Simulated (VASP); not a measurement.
# B in VASP: further runs

B is run at these levels: PBE; tasks: single point, relaxation of cell and atoms.

All numbers are computed with VASP 6.6.1; they aren't measurements. Logs are shortened: lines on timing, memory, paths and dates and some standing lists are left out, and cuts for length are marked.

## Step 1: The cell of the first run

The typed cell holds 8 atoms: a = 5.581 Å, b = 5.581 Å, c = 2.994 Å, α = 90.00°, β = 90.00°, γ = 139.42°.

The cell was generated, and may not be a known phase.

## Step 2: Single point, PBE

Input file INCAR:

```
SYSTEM = B
ALGO = Normal
EDIFF = 1E-6
ENCUT = 500
GGA = PE
GGA_COMPAT = .False.
ISIF = 2
ISMEAR = 0
LASPH = .True.
LCHARG = .False.
LREAL = .False.
LWAVE = .False.
NBANDS = 22
NELM = 120
PREC = Accurate
SIGMA = 0.1
```

Input file KPOINTS:

```
k-points
0
Gamma
  4 4 6
  0 0 0
```

Input file POSCAR:

```
B
1.0
    1.9352258976     -5.2347975368      0.0000000000
    1.9352258976      5.2347975368      0.0000000000
    0.0000000000      0.0000000000      2.9936177362
B
8
Direct
    0.7921843705      0.7077723874      0.7500000000
    0.2922276126      0.2078156295      0.7500000000
    0.7077723874      0.7921843705      0.2500000000
    0.2078156295      0.2922276126      0.2500000000
    0.9578261090      0.5422359937      0.7500000000
    0.4577640063      0.0421738910      0.7500000000
    0.5422359937      0.9578261090      0.2500000000
    0.0421738910      0.4577640063      0.2500000000
```

Potentials or basis: VASP PAW PBE potentials, release 64 (B).

Started as:

```bash
$ cat potpaw_PBE.64/B/POTCAR > POTCAR
$ mpirun -np 1 vasp_std > vasp.out
```

OUTCAR:

```text
SYSTEM = B
   EDIFF = 1E-6
   ENCUT = 500
   GGA = PE
   ISIF = 2
   ISMEAR = 0
   LASPH = .True.
   LREAL = .False.
   NELM = 120
   PREC = Accurate

 ion  position               nearest neighbor table
   1  0.792  0.708  0.750-   5 1.73   3 1.74   3 1.74   2 1.94   2 1.94
   2  0.292  0.208  0.750-   6 1.73   4 1.74   4 1.74   1 1.94   1 1.94
   3  0.708  0.792  0.250-   7 1.73   1 1.74   1 1.74   4 1.94   4 1.94
   4  0.208  0.292  0.250-   8 1.73   2 1.74   2 1.74   3 1.94   3 1.94
   5  0.958  0.542  0.750-   1 1.73   8 1.74   8 1.74   6 1.93   6 1.94
   6  0.458  0.042  0.750-   2 1.73   7 1.74   7 1.74   5 1.93   5 1.94
   7  0.542  0.958  0.250-   3 1.73   6 1.74   6 1.74   8 1.93   8 1.94
   8  0.042  0.458  0.250-   4 1.73   5 1.74   5 1.74   7 1.93   7 1.94

  LATTYP: Found a base centered orthorhombic cell.
 ALAT       =     3.8704517952
 B/A-ratio  =     2.7050059341
 C/A-ratio  =     0.7734543393

  Lattice vectors:

 A1 = (   1.9352258976,  -5.2347975368,   0.0000000000)
 A2 = (   1.9352258976,   5.2347975368,   0.0000000000)
 A3 = (   0.0000000000,   0.0000000000,   2.9936177362)

Analysis of symmetry for initial positions (statically):
=====================================================================
 Subroutine PRICEL returns:
 Original cell was already a primitive cell.

 Routine SETGRP: Setting up the symmetry group for a
 base centered orthorhombic supercell.

 Subroutine GETGRP returns: Found  8 space group operations
 (whereof  4 operations were pure point group operations)
 out of a pool of  8 trial point group operations.

The static configuration has the point symmetry C_2h.
 The point group associated with its full space group is D_2h.

Analysis of symmetry for dynamics (positions and initial velocities):
=====================================================================
 Subroutine PRICEL returns:
 Original cell was already a primitive cell.

 Routine SETGRP: Setting up the symmetry group for a
 base centered orthorhombic supercell.

 Subroutine GETGRP returns: Found  8 space group operations
 (whereof  4 operations were pure point group operations)
 out of a pool of  8 trial point group operations.

The dynamic configuration has the point symmetry C_2h.
 The point group associated with its full space group is D_2h.

 Subroutine INISYM returns: Found  8 space group operations
 (whereof  4 operations are pure point group operations),
 and found     1 'primitive' translations

----------------------------------------------------------------------------------------

                                     Primitive cell

  volume of cell :      60.6538

  direct lattice vectors                    reciprocal lattice vectors
     1.935225898 -5.234797537  0.000000000     0.258367770 -0.095514678  0.000000000
     1.935225898  5.234797537  0.000000000     0.258367770  0.095514678  0.000000000
     0.000000000  0.000000000  2.993617736     0.000000000  0.000000000  0.334043986

  length of vectors
     5.581057653  5.581057653  2.993617736     0.275457725  0.275457725  0.334043986

  position of ions in fractional coordinates (direct lattice)
     0.792184371  0.707772387  0.750000000
     0.292227613  0.207815629  0.750000000
     0.707772387  0.792184371  0.250000000
     0.207815629  0.292227613  0.250000000
     0.957826109  0.542235994  0.750000000
     0.457764006  0.042173891  0.750000000
     0.542235994  0.957826109  0.250000000
     0.042173891  0.457764006  0.250000000

  ion indices of the primitive-cell ions
   primitive index   ion index
                 1           1
                 2           2
                 3           3
                 4           4
                 5           5
                 6           6
                 7           7
                 8           8

----------------------------------------------------------------------------------------

 KPOINTS: k-points

Automatic generation of k-mesh.
 Grid dimensions read from file:
 generate k-points for:    4    4    6

 Generating k-lattice:

  Cartesian coordinates                     Fractional coordinates (reciprocal lattice)
     0.064591943 -0.023878669  0.000000000     0.250000000  0.000000000  0.000000000
     0.064591943  0.023878669  0.000000000     0.000000000  0.250000000  0.000000000
     0.000000000  0.000000000  0.055673998     0.000000000  0.000000000  0.166666667

  Length of vectors
     0.068864431  0.068864431  0.055673998

  Shift w.r.t. Gamma in fractional coordinates (k-lattice)
     0.000000000  0.000000000  0.000000000

 Subroutine IBZKPT returns following result:
 ===========================================

 Found     28 irreducible k-points:

 Following reciprocal coordinates:
            Coordinates               Weight
  0.000000  0.000000  0.000000      1.000000
  0.250000 -0.000000  0.000000      4.000000
  0.500000 -0.000000  0.000000      2.000000
  0.250000  0.250000  0.000000      2.000000
  0.500000  0.250000  0.000000      4.000000
 -0.250000  0.250000  0.000000      2.000000
[... 16 lines left out ...]
  0.250000 -0.000000  0.500000      4.000000
  0.500000 -0.000000  0.500000      2.000000
 [... further k-points ...]
   k-points           NKPTS =     28   k-points in BZ     NKDIM =     28   number of bands    NBANDS=     22
   number of dos      NEDOS =    301   number of ions     NIONS =      8
   total plane-waves  NPLWV =  42336
   dimension x,y,z NGX =    42 NGY =   42 NGZ =   24
   dimension x,y,z NGXF=    84 NGYF=   84 NGZF=   48
   ions per type =               8
   NGX,Y,Z   is equivalent  to a cutoff of  12.51, 12.51, 13.33 a.u.
   NGXF,Y,Z  is equivalent  to a cutoff of  25.02, 25.02, 26.66 a.u.
 SYSTEM =  B
   PREC   = accura    normal or accurate (medium, high low for compatibility)
   ISTART =      0    job   : 0-new  1-cont  2-samecut
   ICHARG =      2    charge: 1-file 2-atom 10-const
   ISPIN  =      1    spin polarized calculation?
   LNONCOLLINEAR =      F non collinear calculations
   LSORBIT =      F    spin-orbit coupling
   LASPH  =      T    aspherical Exc in radial PAW
   ENCUT  =  500.0 eV  36.75 Ry    6.06 a.u.  10.18 10.18  5.46*2*pi/ulx,y,z
   NELM   =    120;   NELMIN=  2; NELMDL= -5     # of ELM steps
   EDIFF  = 0.1E-05   stopping-criterion for ELM
   LREAL  =      F    real-space projection
   EDIFFG = 0.1E-04   stopping-criterion for IOM
   NSW    =      0    number of steps for IOM
   IBRION =     -1    ionic relax: 0-MD 1-quasi-New 2-CG
   NFREE  =      0    steps in history (QN), initial steepest desc. (CG)
   ISIF   =      2    stress and relaxation
   ISYM   =      2    0-nonsym 1-usesym 2-fastsym
   POTIM  = 0.5000    time-step for ionic-motion
   TEBEG  =    0.0;   TEEND  =   0.0 temperature during run
   PSTRESS=    0.0 pullay stress
   NELECT =      24.0000    total number of electrons
   NUPDOWN=      -1.0000    fix difference up-down
   EMIN   =  10.00;   EMAX   =-10.00  energy-range for DOS
   EFERMI =   0.00;   METHOD = LEGACY
   ISMEAR =     0;   SIGMA  =   0.10  broadening in eV -4-tet -1-fermi 0-gaus
   EFERMI_NEDOS =   21; number of points for ismear=-14 and -15
   IALGO  =     38    algorithm
   IMIX   =      4    mixing-type and parameters
     AMIX     =   0.40;   BMIX     =  1.00
     AMIX_MAG =   1.60;   BMIX_MAG =  1.00
  volume/ion in A,a.u.               =       7.58        51.16
  Fermi-wavevector in a.u.,A,eV,Ry     =   1.201875  2.271214 19.653662  1.444503
  Thomas-Fermi vector in A             =   2.337672
   LORBIT       =      0    0 simple, 1 ext, 2 COOP (PROOUT), +10 PAW based schemes
   GGA     = PE    functional components
   LHFCALC =     F    Hartree Fock is set to
   AEXX    =    0.0000 exact exchange contribution
   IVDW    =     0    specifies the selected vdW correction
   LEPSILON=     F    determine dielectric tensor
   LRPA    =     F    only Hartree local field effects (RPA)
 non-spin polarized calculation
 Gauss-broadening in eV      SIGMA  =   0.10
  energy-cutoff  :      500.00
  volume of cell :       60.65
 maximum number of plane-waves:      1562
 NGX is ok and might be reduce to    42
   NGX = 21   NGY = 21   NGZ = 11

 number of electron      23.9999999 magnetization

 Free energy of the ion-electron system (eV)
  ---------------------------------------------------
  ext. energy  EPLUGINS =         0.00000000
  ---------------------------------------------------
  free energy    TOTEN  =       -47.66233195 eV

  energy without entropy =      -47.65270847  energy(sigma->0) =      -47.65752021

 E-fermi :   5.5361     XC(G=0): -11.5645

 val. band max:        5.5210545956   @ k =   0.5000   0.2500   0.0000
 cond. band min:       5.5660960173   @ k =  -0.2500   0.2500   0.3333
 fundamental gap:      0.0450414218
 Fermi energy:         5.5361298863

 k-point     1 :       0.0000    0.0000    0.0000
  band No.  band energies     occupation
      1      -9.1599      2.00000
      2      -5.5619      2.00000
      3      -4.2593      2.00000
      4      -1.0995      2.00000
      5      -1.0994      2.00000
      6       0.6749      2.00000
[... 14 lines left out ...]
     21      17.9723      0.00000
     22      18.0079      0.00000

 k-point     2 :       0.2500   -0.0000    0.0000
  band No.  band energies     occupation
      1      -8.5972      2.00000
      2      -5.5864      2.00000
      3      -4.1673      2.00000
      4      -3.1584      2.00000
      5      -3.1389      2.00000
      6       2.1142      2.00000
[... 14 lines left out ...]
     21      14.3219      0.00000
     22      15.9726      0.00000
[... 523 lines left out ...]
     21      15.6154      0.00000
     22      15.6154      0.00000

 k-point    24 :       0.5000   -0.0000    0.5000
  band No.  band energies     occupation
      1      -3.9027      2.00000
      2      -3.9027      2.00000
      3      -3.9024      2.00000
      4      -3.9024      2.00000
      5      -1.4931      2.00000
      6      -1.4931      2.00000
[... 14 lines left out ...]
     21      16.0456      0.00000
     22      16.0460      0.00000

 [... further k-points ...]

------------------------ aborting loop because EDIFF is reached ----------------------------------------

  FORCE on cell =-STRESS in cart. coord.  units (eV):
  Direction    XX          YY          ZZ          XY          YZ          ZX
  --------------------------------------------------------------------------------------
  -------------------------------------------------------------------------------------
  Total        0.0503478     -0.0595705      0.0674700      0.0000000     -0.0000000      0.0000000
  in kB        1.3299434     -1.5735627      1.7822283      0.0000000     -0.0000000      0.0000000
  external PRESSURE =       0.5128697 kB  Pullay stress =       0.0000000 kB

 VOLUME and BASIS-vectors are now :
 -----------------------------------------------------------------------------
  energy-cutoff  :      500.00
  volume of cell :       60.65
      direct lattice vectors                 reciprocal lattice vectors
     1.935225898 -5.234797537  0.000000000     0.258367770 -0.095514678  0.000000000
     1.935225898  5.234797537  0.000000000     0.258367770  0.095514678  0.000000000
     0.000000000  0.000000000  2.993617736     0.000000000  0.000000000  0.334043986

 POSITION                                       TOTAL-FORCE (eV/Angst)
 -----------------------------------------------------------------------------------
      2.90276     -0.44188      2.24521         0.001270     -0.032161      0.000000
      0.96770     -0.44188      2.24521        -0.001270     -0.032161      0.000000
      2.90276      0.44188      0.74840         0.001270      0.032161     -0.000000
      0.96770      0.44188      0.74840        -0.001270      0.032161     -0.000000
      2.90296     -2.17553      2.24521        -0.001333      0.032299      0.000000
      0.96749     -2.17553      2.24521         0.001333      0.032299      0.000000
      2.90296      2.17553      0.74840        -0.001333     -0.032299     -0.000000
      0.96749      2.17553      0.74840         0.001333     -0.032299      0.000000
 -----------------------------------------------------------------------------------
    total drift:                                0.000000     -0.000000      0.000000

  FREE ENERGIE OF THE ION-ELECTRON SYSTEM (eV)
  ---------------------------------------------------
  free  energy   TOTEN  =       -47.6623319459 eV

  energy  without entropy=      -47.6527084669  energy(sigma->0) =      -47.65752021
```

Wall time 51 s (1 thread of Intel Xeon 8481C, shared host); peak memory 0.19 GiB.

What came out:

```
Free energy            : -47.6623 eV
Pressure               : 0.1 GPa
Largest force          : 0.032 eV/Å
Band gap on the k mesh : zero (bands 12 and 13 overlap by 2.27 eV)
```

Forces in eV/Å, atoms in the order of the input:
```
B    0.001 -0.032  0.000
B   -0.001 -0.032  0.000
B    0.001  0.032  0.000
B   -0.001  0.032  0.000
B   -0.001  0.032  0.000
B    0.001  0.032  0.000
B   -0.001 -0.032  0.000
B    0.001 -0.032  0.000
```

Caveat: the k points lie up to 0.43 Å⁻¹ apart, too coarse for converged energies and pressures of a metal.

## Step 3: Relaxation of cell and atoms, PBE

Input file INCAR:

```
SYSTEM = B
ALGO = Normal
EDIFF = 1E-7
EDIFFG = -0.04
ENCUT = 500
GGA = PE
GGA_COMPAT = .False.
IBRION = 2
ISIF = 3
ISMEAR = 0
LASPH = .True.
LCHARG = .False.
LREAL = .False.
LWAVE = .False.
NELM = 120
NELMIN = 4
NSW = 90
PREC = Accurate
SIGMA = 0.1
```

Input file KPOINTS:

```
k-points
0
Gamma
  6 6 8
  0 0 0
```

Input file POSCAR:

```
B
1.0
    3.0043907979      0.0000000000      0.0000000000
   -1.5021953989      2.6018787539      0.0000000000
    0.0000000000      0.0000000000      1.9352258976
B
2
Direct
    0.3333333333      0.6666666667      0.5000000000
    0.6666666667      0.3333333333      0.5000000000
```

Potentials or basis: VASP PAW PBE potentials, release 64 (B).

Started as:

```bash
$ cat potpaw_PBE.64/B/POTCAR > POTCAR
$ mpirun -np 1 vasp_std > vasp.out
```

Wall time 6 s (1 thread of Intel Xeon (Emerald Rapids), shared host); peak memory 0.11 GiB.

The run converged. Its results:

```yaml
Free_energy: -11.9059 eV
Relaxed_volume: 7.62 Å³/atom
Relaxed_cell: a = 2.996 Å, b = 2.996 Å, c = 1.962 Å, α = 90.00°, β = 90.00°, γ = 120.00°
Space_group_after_relaxing_to_0.1_Å: P6/mmm (No. 191)
Energy_gained_by_relaxing: 2.2 meV/atom
Ionic_steps: 2
Pressure_after_relaxing: 0.5 GPa
Band_gap_on_the_k_mesh: zero (bands 3 and 4 overlap by 4.87 eV)
```

Stress tensor (GPa, compression positive):
```
 0.77  0.00  0.00
 0.00  0.77  0.00
 0.00  0.00 -0.03
```

The path:
| step | energy change (eV) | largest force (eV/Å) | pressure (GPa) | volume (Å³) |
| --- | --- | --- | --- | --- |
| 1 | 0.0000 | 0.0000 | 1.17 | 15.13 |
| 2 | -0.0044 | 0.0000 | 0.50 | 15.25 |

Final structure:
```yaml
crystal:
  lattice:
    - [2.99561, 0.00000, 0.00000]
    - [-1.49781, 2.59428, 0.00000]
    - [0.00000, 0.00000, 1.96205]
  atoms:
    - { symbol: B, position: [0.33333, 0.66667, 0.50000] }
    - { symbol: B, position: [0.66667, 0.33333, 0.50000] }
```

Levels at points of the mesh, in eV from the Fermi level:
| k point | band 1 | band 2 | band 3 | band 4 | band 5 | band 6 |
| --- | --- | --- | --- | --- | --- | --- |
| (0.00, 0.00, 0.00) | -14.67 | -1.50 | -1.50 | 5.76 | 5.76 | 6.07 |
| (0.50, 0.00, 0.00) | -10.98 | -9.72 | -4.03 | 3.53 | 14.01 | 14.94 |
| (0.00, 0.00, 0.50) | -7.75 | -5.99 | 2.92 | 2.92 | 4.89 | 11.08 |
| (0.50, 0.00, 0.50) | -4.50 | -2.83 | -2.75 | -1.44 | 0.76 | 11.90 |

Caveat: the k points lie up to 0.40 Å⁻¹ apart in the final cell, too coarse for converged energies and pressures of a metal.

## Step 4: Single point, PBE

Input file INCAR:

```
  PREC = Accurate
  ENCUT = 500
  EDIFF = 1E-6
  ISMEAR = 0
  SIGMA = 0.1
  LREAL = False
  LASPH = True
  NELM = 120
  ALGO = Normal
  ISIF = 2
  LWAVE = False
  LCHARG = False
  GGA = PE
  NBANDS = 10
  GGA_COMPAT = False
```

Input file KPOINTS:

```
regular mesh
0
Gamma
  24 24 28
```

Input file POSCAR:

```
B
1.0
    3.0110846317      0.0000000000      0.0000000000
   -1.5055423159      2.6076757840      0.0000000000
    0.0000000000      0.0000000000      1.9357083126
B
2
Direct
    0.3333333333      0.6666666667      0.5000000000
    0.6666666667      0.3333333333      0.5000000000
```

Started as:

```bash
$ cat potpaw_PBE.64/B/POTCAR > POTCAR
$ mpirun -np 1 vasp_std > vasp.out
```

Wall time 57 s (1 thread of Intel Xeon 8481C, shared host); peak memory 0.21 GiB.

It converged, with:

```
Free energy            : -11.9219 eV
Pressure               : 0.1 GPa
Band gap on the k mesh : zero (bands 3 and 4 overlap by 5.05 eV)
```

Stress tensor (GPa, compression positive):
```
0.10 0.00 0.00
0.00 0.10 0.00
0.00 0.00 0.00
```

Levels at points of the mesh, in eV from the Fermi level:
```csv
k point,band 1,band 2,band 3,band 4,band 5,band 6,band 7
"(0.00, 0.00, 0.00)",-14.65,-1.58,-1.58,5.64,5.64,5.76,12.46
"(0.50, 0.00, 0.00)",-11.02,-9.72,-4.07,3.39,14.68,14.70,15.00
"(0.00, 0.00, 0.50)",-7.68,-5.61,3.12,3.12,4.64,11.22,11.22
"(0.50, 0.00, 0.50)",-4.50,-2.50,-2.42,-1.48,1.00,11.98,13.11
```

## Step 5: Overview

| task | cell | k mesh | gap on the mesh (eV) | pressure (GPa) |
| --- | --- | --- | --- | --- |
| single point | a = 5.581, b = 5.581, c = 2.994 Å, angles 90.0, 90.0, 139.4°, 8 atoms, atomic positions A | 4 × 4 × 6 | none | 0.1 |
| relaxation of cell and atoms | relaxed from a = 3.004, b = 3.004, c = 1.935 Å, angles 90.0, 90.0, 120.0°, 2 atoms, atomic positions B | 6 × 6 × 8 | none | 0.5 |
| single point | a = 3.011, b = 3.011, c = 1.936 Å, angles 90.0, 90.0, 120.0°, 2 atoms, atomic positions B | 24 × 24 × 28 | none | 0.1 |

Alike in all rows: level PBE; potentials or basis VASP PAW PBE potentials, release 64 (B); no spin polarisation; cutoff (eV) 500; smearing gaussian 0.1 eV.

Caveats: some runs use coarse meshes.

Total energies depend on the potentials used, so only differences within one code and one set of settings carry meaning.

The gap in the log of VASP goes by the Fermi energy; the results here count the filled bands.